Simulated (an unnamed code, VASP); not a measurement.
## One calculation of GaMo, two programs

```
Ga Mo
1.0
     0.00000    2.62421    2.62421
     2.62421    0.00000    2.62421
     2.62421    2.62421    0.00000
Ga Mo
1 1
Direct
  0.00000 0.00000 0.00000
  0.25000 0.25000 0.25000
```

Change from the starting cell: species swapped into the HgS type (F-43m, No. 216).

Alike in both runs: task relaxation of cell and atoms; functional PBE; k mesh 6 × 6 × 6; occupations gaussian, width 0.2 eV; no spin polarisation.

|  | VASP | unnamed code |
| --- | --- | --- |
| version | VASP 6.6.1 | unnamed code |
| potentials or method | VASP PAW PBE potentials, release 64 (Ga_d, Mo_sv), cutoff 600 eV | scalar-relativistic, plane waves, PAW |
| valence electrons in the cell | 27 | 27 |

VASP gave:

* gap on the k mesh at the Fermi level, each at its own relaxed structure (eV): none
* relaxed volume (Å³/atom): 23.32
* relaxed cell length with the largest relative difference (Å): 4.040

**Question.** Which values does the unnamed code return?

**Answer.** gap on the k mesh at the Fermi level, each at its own relaxed structure (eV): none; relaxed volume (Å³/atom): 23.19; relaxed cell length with the largest relative difference (Å): 4.033.

A gap of «none» marks a metal or a gap that the smearing closes.

Noted on VASP's run: the volume moved by over 15 %.

Run times:

- unnamed code: 17 s of wall time on 1 thread of an Intel Xeon at 2.5 GHz (Skylake/Cascade Lake), started by `dft run input.yaml --threads 1 --pin off --max-ram 2560MiB --backend cpu --events-out ev --progress --plain --runs-dir out`.

Each run was timed once on a shared host, so it is rough. The unnamed code's time covers its whole relaxation, of 5 steps. The unnamed code was a development build.
